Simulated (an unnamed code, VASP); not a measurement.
Two plane-wave programs on Ba16Ti16O47

```
Ba Ti O
1.0
     0.00000    7.96912    8.41080
     7.96912    0.00000    8.41080
     7.96912    7.96912    0.00000
Ba Ti O
16 16 47
Direct
  0.14590 0.14585 0.10864
  0.39732 0.39730 0.34835
  0.14591 0.14588 0.59966
  0.39727 0.39731 0.85728
  0.15058 0.64665 0.10147
  0.39916 0.90212 0.34939
  0.14293 0.65168 0.60272
  0.40037 0.89139 0.85417
  0.64662 0.15056 0.10148
  0.90216 0.39914 0.34936
  0.65182 0.14275 0.60271
  0.89141 0.40036 0.85415
  0.65063 0.65064 0.09792
  0.89866 0.89857 0.35338
  0.65063 0.65068 0.60089
  0.89863 0.89856 0.84946
  0.02686 0.02668 0.47333
  0.27628 0.27616 0.22390
  0.01612 0.01642 0.98362
  0.24916 0.24921 0.75080
  0.02789 0.52885 0.47118
  0.27685 0.77559 0.22443
  0.02805 0.52871 0.97211
  0.27703 0.77541 0.72314
  0.52885 0.02791 0.47130
  0.77551 0.27691 0.22466
  0.52871 0.02808 0.97194
  0.77529 0.27711 0.72292
  0.53446 0.53457 0.46548
  0.77948 0.77964 0.22039
  0.52683 0.52670 0.97335
  0.77630 0.77613 0.72388
  0.13935 0.38921 0.10995
  0.38922 0.13932 0.36158
  0.13935 0.38917 0.36162
  0.38927 0.13931 0.10998
  0.13515 0.13511 0.36491
  0.38468 0.38466 0.11542
  0.14888 0.39141 0.60862
  0.39167 0.14880 0.85123
  0.14890 0.39147 0.85124
  0.39156 0.14879 0.60858
  0.14038 0.14029 0.85973
  0.14007 0.89130 0.10873
  0.38857 0.63168 0.36835
  0.13986 0.88914 0.36072
  0.38969 0.63931 0.11089
  0.13544 0.63606 0.36397
  0.38516 0.88279 0.11724
  0.13984 0.88916 0.61040
  0.38965 0.63934 0.86028
  0.14000 0.89137 0.86013
  0.38857 0.63170 0.61169
  0.13542 0.63609 0.86464
  0.38513 0.88280 0.61494
  0.63937 0.38962 0.11088
  0.88924 0.13975 0.36069
  0.63197 0.38834 0.36829
  0.89147 0.13989 0.10865
  0.63611 0.13541 0.36395
  0.88284 0.38507 0.11722
  0.63199 0.38832 0.61170
  0.89157 0.13980 0.86023
  0.63939 0.38957 0.86031
  0.88924 0.13972 0.61046
  0.63619 0.13536 0.86468
  0.88283 0.38504 0.61499
  0.64289 0.89192 0.10811
  0.89205 0.64269 0.35734
  0.64282 0.89194 0.35730
  0.89202 0.64273 0.10810
  0.64071 0.64072 0.35933
  0.89162 0.89156 0.10846
  0.63848 0.89008 0.61082
  0.89009 0.63844 0.86070
  0.63853 0.89005 0.86073
  0.89012 0.63840 0.61086
  0.63514 0.63511 0.86493
  0.88472 0.88462 0.61538
```

Alike in both runs: functional PBE; k mesh 1 × 1 × 1; occupations fermi-dirac, width 0.01 eV; no spin polarisation.

The unnamed code relaxed the structure, and its values are those at the end. VASP's run is a single point on that final structure, the one shown.

|  | VASP | unnamed code |
| --- | --- | --- |
| version | VASP 6.6.1 | unnamed code |
| potentials or method | VASP PAW PBE potentials, release 64 (Ba_sv, Ti_sv, O) | plane-wave PAW DFT |
| plane-wave cutoff (eV) | 520 | 420 |
| valence electrons in the cell | 634 | 634 |

```csv
,VASP,unnamed code,unnamed code less VASP
rms of the force components (eV/Å),0.032,0.003,-0.0296
```

With one functional, cell and mesh, what is left measures potentials, basis and numerics.

Spin-orbit coupling is off throughout.

How long it took:

|  | unnamed code | VASP |
| --- | --- | --- |
| wall time | 14 s | not given |
| run on | 4 threads | 1 core |
| processor | AMD EPYC 7R13 (Zen 3) | Intel Xeon 8259CL |
| GPUs | 1 NVIDIA H100 GPU | none |
| launch command | not recorded | `mpirun -np 1 vasp_gam > vasp.out` |

Each time is that of a single run on a host shared with other jobs, which can slow it. The unnamed code's time covers its whole relaxation, of 11 steps. The unnamed code was a development build.
